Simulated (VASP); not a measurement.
Here is a VASP 6.6.1 calculation.

File INCAR:

```
SYSTEM = AlCo
ALGO = Fast
EDIFF = 1E-6
ENCUT = 520
GGA = PE
ISIF = 2
ISMEAR = 0
LASPH = .TRUE.
LCHARG = .FALSE.
LREAL = .FALSE.
LWAVE = .FALSE.
NBANDS = 13
NELM = 80
PREC = Accurate
SIGMA = 0.15
```

Contents of KPOINTS:

```
k-points
0
G
  24 24 24
  0 0 0
```

Contents of POSCAR:

```
AlCo
1.0
    2.8909744209      0.0000000000      0.0000000000
    0.0000000000      2.8909744209      0.0000000000
    0.0000000000      0.0000000000      2.7753354441
Al Co
1 1
Direct
    0.0000000000      0.0000000000      0.0000000000
    0.5000000000      0.5000000000      0.5000000000
```

Potentials or basis: VASP PAW PBE potentials, release 64 (Al, Co).

Command:

```console
$ cat potpaw_PBE.64/Al/POTCAR potpaw_PBE.64/Co/POTCAR > POTCAR
$ mpirun -np 1 vasp_std > vasp.out
```

Question: Estimate the band gap on the k mesh.

Answer: Zero (bands 6 and 7 overlap by 2.67 eV).

Question: Predict the pressure.

Answer: 0.0 GPa.

Stress tensor (GPa, compression positive):
```
-2.64  0.00  0.00
 0.00 -2.64  0.00
 0.00  0.00  5.14
```

Caveat: the run has no spin polarisation. Spin polarisation is off, so any magnetic state and its effect on volume and gap are missing.

Cost: the PBE single point behind this (2 atoms in its input) took 4.2 min of wall time on one MPI rank of AMD EPYC 9R45 (Zen 5). The host was shared with other jobs, which can slow a run.
